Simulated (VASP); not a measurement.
# Ta3Si3N (R-3m) in VASP: notebook

Runs on Ta3Si3N. Level: PBE. Tasks: single point.

Program: VASP 6.6.1. These are calculated values, not measurements. Logs are shortened: lines on timing, memory, paths and dates and some standing lists are left out, and cuts for length are marked.

### 1 The cell of the first run

Symmetry: R-3m, No. 166, trigonal system. The conventional cell has a = 5.352 Å, b = 5.352 Å, c = 13.563 Å, α = 90.00°, β = 90.00°, γ = 120.00°. Ta (site symmetry 2/m) has 4 Ta at 2.68 Å and 2 N at 2.68 Å and 4 Si at 2.74 Å within 3.5 Å. Within 3.5 Å of Si (site symmetry 2/m) lie 4 Si at 2.68 Å and 2 N at 2.74 Å and 4 Ta at 2.74 Å. N (site symmetry -3m) has 6 Ta at 2.68 Å and 6 Si at 2.74 Å within 3.5 Å.

The cell was generated, and may not be a known phase.

### 2 Single point, PBE

The input, INCAR:

```
ALGO = Normal
EDIFF = 1E-6
ENCUT = 600
GGA = PE
GGA_COMPAT = False
ISIF = 2
ISMEAR = 0
LASPH = True
LCHARG = False
LREAL = False
LWAVE = False
NBANDS = 34
NELM = 120
PREC = Accurate
SIGMA = 0.15
```

The input, KPOINTS:

```
k-points
0
Gamma
  3 3 3
```

The input, POSCAR:

```
Ta3Si3N
1.0
    2.6758095457      1.5448793615      4.5208391414
   -2.6758095457      1.5448793615      4.5208391414
    0.0000000000     -3.0897587230      4.5208391414
Ta Si N
3 3 1
Direct
    0.5000000000      0.5000000000      0.0000000000
    0.0000000000      0.5000000000      0.5000000000
    0.5000000000      0.0000000000      0.5000000000
    0.0000000000      0.0000000000      0.5000000000
    0.5000000000      0.0000000000      0.0000000000
    0.0000000000      0.5000000000      0.0000000000
    0.0000000000      0.0000000000      0.0000000000
```

Potentials or basis: VASP PAW PBE potentials, release 64 (Ta_pv, Si, N).

Command:

```
$ cat potpaw_PBE.64/Ta_pv/POTCAR potpaw_PBE.64/Si/POTCAR potpaw_PBE.64/N/POTCAR > POTCAR
$ mpirun -np 1 vasp_std > vasp.out
```

OUTCAR:

```text
EDIFF = 1E-6
   ENCUT = 600
   GGA = PE
   ISIF = 2
   ISMEAR = 0
   LASPH = True
   LREAL = False
   NELM = 120
   PREC = Accurate

 ion  position               nearest neighbor table
   1  0.500  0.500  0.000-   2 2.68   3 2.68   3 2.68   2 2.68   7 2.68   7 2.68   6 2.74   5 2.74
                             6 2.74   5 2.74
   2  0.000  0.500  0.500-   1 2.68   7 2.68   7 2.68   1 2.68   3 2.68   3 2.68   6 2.74   6 2.74
                             4 2.74   4 2.74
   3  0.500  0.000  0.500-   1 2.68   7 2.68   1 2.68   7 2.68   2 2.68   2 2.68   5 2.74   5 2.74
                             4 2.74   4 2.74
   4  0.000  0.000  0.500-   5 2.68   6 2.68   6 2.68   5 2.68   2 2.74   2 2.74   3 2.74   3 2.74

   5  0.500  0.000  0.000-   4 2.68   4 2.68   6 2.68   6 2.68   3 2.74   3 2.74   1 2.74   1 2.74

   6  0.000  0.500  0.000-   4 2.68   4 2.68   5 2.68   5 2.68   2 2.74   2 2.74   1 2.74   1 2.74

   7  0.000  0.000  0.000-   2 2.68   3 2.68   2 2.68   3 2.68   1 2.68   1 2.68

  LATTYP: Found a trigonal (rhomboedric) cell.
 ALAT       =     5.4758191633
 COS(alpha) =     0.5224243247

  Lattice vectors:

 A1 = (   2.6758095457,   1.5448793615,   4.5208391414)
 A2 = (  -2.6758095457,   1.5448793615,   4.5208391414)
 A3 = (   0.0000000000,  -3.0897587230,   4.5208391414)

Analysis of symmetry for initial positions (statically):
=====================================================================
 Subroutine PRICEL returns:
 Original cell was already a primitive cell.

 Routine SETGRP: Setting up the symmetry group for a
 trigonal (rhombohedral) supercell.

 Subroutine GETGRP returns: Found 12 space group operations
 (whereof 12 operations were pure point group operations)
 out of a pool of 12 trial point group operations.

The static configuration has the point symmetry D_3d.

Analysis of symmetry for dynamics (positions and initial velocities):
=====================================================================
 Subroutine PRICEL returns:
 Original cell was already a primitive cell.

 Routine SETGRP: Setting up the symmetry group for a
 trigonal (rhombohedral) supercell.

 Subroutine GETGRP returns: Found 12 space group operations
 (whereof 12 operations were pure point group operations)
 out of a pool of 12 trial point group operations.

The dynamic configuration has the point symmetry D_3d.

 Subroutine INISYM returns: Found 12 space group operations
[... 91 lines left out ...]
   NSW    =      0    number of steps for IOM
   IBRION =     -1    ionic relax: 0-MD 1-quasi-New 2-CG
   NFREE  =      0    steps in history (QN), initial steepest desc. (CG)
   ISIF   =      2    stress and relaxation
   ISYM   =      2    0-nonsym 1-usesym 2-fastsym
   POTIM  = 0.5000    time-step for ionic-motion
   TEBEG  =    0.0;   TEEND  =   0.0 temperature during run
   PSTRESS=    0.0 pullay stress
   NELECT =      50.0000    total number of electrons
   NUPDOWN=      -1.0000    fix difference up-down
   EMIN   =  10.00;   EMAX   =-10.00  energy-range for DOS
   EFERMI =   0.00;   METHOD = LEGACY
   ISMEAR =     0;   SIGMA  =   0.15  broadening in eV -4-tet -1-fermi 0-gaus
   EFERMI_NEDOS =   21; number of points for ismear=-14 and -15
   IALGO  =     38    algorithm
   IMIX   =      4    mixing-type and parameters
     AMIX     =   0.40;   BMIX     =  1.00
     AMIX_MAG =   1.60;   BMIX_MAG =  1.00
  volume/ion in A,a.u.               =      16.02       108.10
  Fermi-wavevector in a.u.,A,eV,Ry     =   1.250714  2.363507 21.283409  1.564286
  Thomas-Fermi vector in A             =   2.384696
   LORBIT       =      0    0 simple, 1 ext, 2 COOP (PROOUT), +10 PAW based schemes
   GGA     = PE    functional components
   LHFCALC =     F    Hartree Fock is set to
   AEXX    =    0.0000 exact exchange contribution
   IVDW    =     0    specifies the selected vdW correction
   LEPSILON=     F    determine dielectric tensor
   LRPA    =     F    only Hartree local field effects (RPA)
 non-spin polarized calculation
 Gauss-broadening in eV      SIGMA  =   0.15
  energy-cutoff  :      600.00
  volume of cell :      112.13
 maximum number of plane-waves:      3751
 NGX is ok and might be reduce to    48

 number of electron      49.9999999 magnetization

 Free energy of the ion-electron system (eV)
  ---------------------------------------------------
  ext. energy  EPLUGINS =         0.00000000
  ---------------------------------------------------
  free energy    TOTEN  =       -55.33572752 eV

  energy without entropy =      -55.30820057  energy(sigma->0) =      -55.32196404

 E-fermi :   6.8423     XC(G=0): -11.5516

 val. band max:        6.8260960173   @ k =  -0.3333   0.3333   0.3333
 cond. band min:       7.1091630887   @ k =  -0.3333   0.3333   0.0000
 fundamental gap:      0.2830670714
 Fermi energy:         6.8423246003

 k-point     1 :       0.0000    0.0000    0.0000
  band No.  band energies     occupation
      1     -28.3940      2.00000
      2     -27.9236      2.00000
      3     -27.9236      2.00000
      4     -27.6206      2.00000
      5     -27.3672      2.00000
      6     -27.3672      2.00000
[... 211 lines left out ...]
     33      10.4752      0.00000
     34      10.7146      0.00000

------------------------ aborting loop because EDIFF is reached ----------------------------------------

  FORCE on cell =-STRESS in cart. coord.  units (eV):
  Direction    XX          YY          ZZ          XY          YZ          ZX
  --------------------------------------------------------------------------------------
  -------------------------------------------------------------------------------------
  Total        0.0036923      0.0036923      0.3257426      0.0000000     -0.0000000      0.0000000
  in kB        0.0527576      0.0527576      4.6544145      0.0000000     -0.0000000      0.0000000
  external PRESSURE =       1.5866433 kB  Pullay stress =       0.0000000 kB

 VOLUME and BASIS-vectors are now :
 -----------------------------------------------------------------------------
  energy-cutoff  :      600.00
  volume of cell :      112.13
      direct lattice vectors                 reciprocal lattice vectors
     2.675809546  1.544879362  4.520839141     0.186859338  0.107883289  0.073732624
    -2.675809546  1.544879362  4.520839141    -0.186859338  0.107883289  0.073732624
     0.000000000 -3.089758723  4.520839141     0.000000000 -0.215766578  0.073732624

 POSITION                                       TOTAL-FORCE (eV/Angst)
 -----------------------------------------------------------------------------------
      0.00000      1.54488      4.52084        -0.000000     -0.000000     -0.000000
     -1.33790     -0.77244      4.52084         0.000000      0.000000     -0.000000
      1.33790     -0.77244      4.52084         0.000000      0.000000     -0.000000
      0.00000     -1.54488      2.26042         0.000000     -0.000000      0.000000
      1.33790      0.77244      2.26042         0.000000     -0.000000      0.000000
     -1.33790      0.77244      2.26042         0.000000     -0.000000      0.000000
      0.00000      0.00000      0.00000         0.000000     -0.000000      0.000000
 -----------------------------------------------------------------------------------
    total drift:                                0.000000      0.000000     -0.000000

  FREE ENERGIE OF THE ION-ELECTRON SYSTEM (eV)
  ---------------------------------------------------
  free  energy   TOTEN  =       -55.3357275219 eV

  energy  without entropy=      -55.3082005678  energy(sigma->0) =      -55.32196404
```

OSZICAR:

```text
N       E                     dE             d eps       ncg     rms          rms(c)
DAV:   1     0.394464640114E+03    0.39446E+03   -0.27574E+04   408   0.158E+03
DAV:   2    -0.357761938942E+02   -0.43024E+03   -0.41531E+03   470   0.401E+02
DAV:   3    -0.572234695649E+02   -0.21447E+02   -0.20622E+02   542   0.762E+01
DAV:   4    -0.577357872254E+02   -0.51232E+00   -0.50722E+00   512   0.108E+01
DAV:   5    -0.577470559457E+02   -0.11269E-01   -0.11249E-01   528   0.162E+00    0.253E+01
DAV:   6    -0.564645666458E+02    0.12825E+01   -0.15765E+01   592   0.188E+01    0.141E+01
DAV:   7    -0.554903866623E+02    0.97418E+00   -0.42569E+00   614   0.911E+00    0.860E+00
DAV:   8    -0.553363676378E+02    0.15402E+00   -0.81045E-01   496   0.473E+00    0.153E+00
DAV:   9    -0.553372170199E+02   -0.84938E-03   -0.14999E-01   544   0.168E+00    0.633E-01
DAV:  10    -0.553358021718E+02    0.14148E-02   -0.74937E-03   550   0.493E-01    0.295E-01
DAV:  11    -0.553357207172E+02    0.81455E-04   -0.16865E-03   536   0.228E-01    0.573E-02
DAV:  12    -0.553357252524E+02   -0.45352E-05   -0.18129E-04   510   0.761E-02    0.249E-02
DAV:  13    -0.553357277237E+02   -0.24713E-05   -0.17318E-05   496   0.199E-02    0.113E-02
DAV:  14    -0.553357275219E+02    0.20174E-06   -0.30060E-06   430   0.931E-03
   1 F= -.55335728E+02 E0= -.55321964E+02  d E =-.275270E-01
```

It took 29 s on 1 thread of Intel Xeon 8481C, shared host; peak memory 0.33 GiB.

What came out:

* Free energy: -55.3357 eV
* Pressure: 0.2 GPa
* Band gap on the k mesh: zero (bands 25 and 26 overlap by 1.26 eV)

Caveat: the k points lie up to 0.48 Å⁻¹ apart, too coarse for converged energies and pressures of a metal; spin-orbit coupling is left out, which moves the levels of the heavy elements.

### 3 Single point, PBE

This run uses another cell than the first one, of 15.64 Å³/atom.

The input, INCAR:

```
SYSTEM = Ta3Si3N
ALGO     = Normal         ! electronic algorithm
EDIFF    = 1E-6           ! SCF threshold, eV
ENCUT    = 600            ! plane-wave cutoff, eV
GGA      = PE             ! functional
GGA_COMPAT= .FALSE.      
ISIF     = 2              ! what is computed and relaxed
ISMEAR   = 0              ! smearing method
LASPH    = .TRUE.         ! aspherical terms in the spheres
LCHARG   = .FALSE.        ! write CHGCAR
LREAL    = .FALSE.        ! projectors in reciprocal space
LWAVE    = .FALSE.        ! write WAVECAR
NBANDS   = 34             ! bands
NELM     = 120            ! most SCF steps
PREC     = Accurate       ! precision mode
SIGMA    = 0.15           ! smearing width, eV
```

The input, KPOINTS:

```
k-points
0
G
  3 3 3
  0 0 0
```

The input, POSCAR:

```
Ta3Si3N
1.0
    2.5116968246      1.4501288378      5.0091237618
   -2.5116968246      1.4501288378      5.0091237618
    0.0000000000     -2.9002576756      5.0091237618
Ta Si N
3 3 1
Direct
    0.1914339636      0.1914339636      0.1914339636
    0.8085660364      0.8085660364      0.8085660364
    0.0000000000      0.0000000000      0.0000000000
    0.5000000000      0.5000000000      0.0000000000
    0.0000000000      0.5000000000      0.5000000000
    0.5000000000      0.0000000000      0.5000000000
    0.5000000000      0.5000000000      0.5000000000
```

Potentials or basis: VASP PAW PBE potentials, release 64 (Ta_pv, Si, N).

Command:

```
$ cat potpaw_PBE.64/Ta_pv/POTCAR potpaw_PBE.64/Si/POTCAR potpaw_PBE.64/N/POTCAR > POTCAR
$ mpirun -np 1 vasp_std > vasp.out
```

Run time: 51 s. Hardware: 1 thread of Intel Xeon (Emerald Rapids), shared host; peak memory 0.33 GiB.

Results (log left out):

- Free energy: -54.7305 eV
- Pressure: 0.0 GPa
- Largest force: 0.009 eV/Å
- Band gap on the k mesh: zero (bands 25 and 26 overlap by 0.27 eV)

Forces on the atoms (eV/Å):
```
Ta   0.000  0.000 -0.009
Ta   0.000  0.000  0.009
Ta   0.000  0.000  0.000
Si   0.000  0.000  0.000
Si   0.000  0.000  0.000
Si   0.000  0.000  0.000
N    0.000  0.000  0.000
```

Stress tensor (GPa, compression positive):
```
-0.04  0.00  0.00
 0.00 -0.04  0.00
 0.00  0.00  0.09
```

Levels at points of the mesh, in eV from the Fermi level:
```
           k point  band 21  band 22  band 23  band 24  band 25  band 26  band 27  band 28  band 29  band 30
(0.00, 0.00, 0.00)    -1.84    -1.84    -0.76     0.17     0.17     0.72     0.90     0.90     1.22     1.53
```

Caveat: the k points lie up to 0.50 Å⁻¹ apart; spin-orbit coupling is left out, which moves the levels of the heavy elements.

The gap in the log of VASP goes by the Fermi energy; the results here count the filled bands.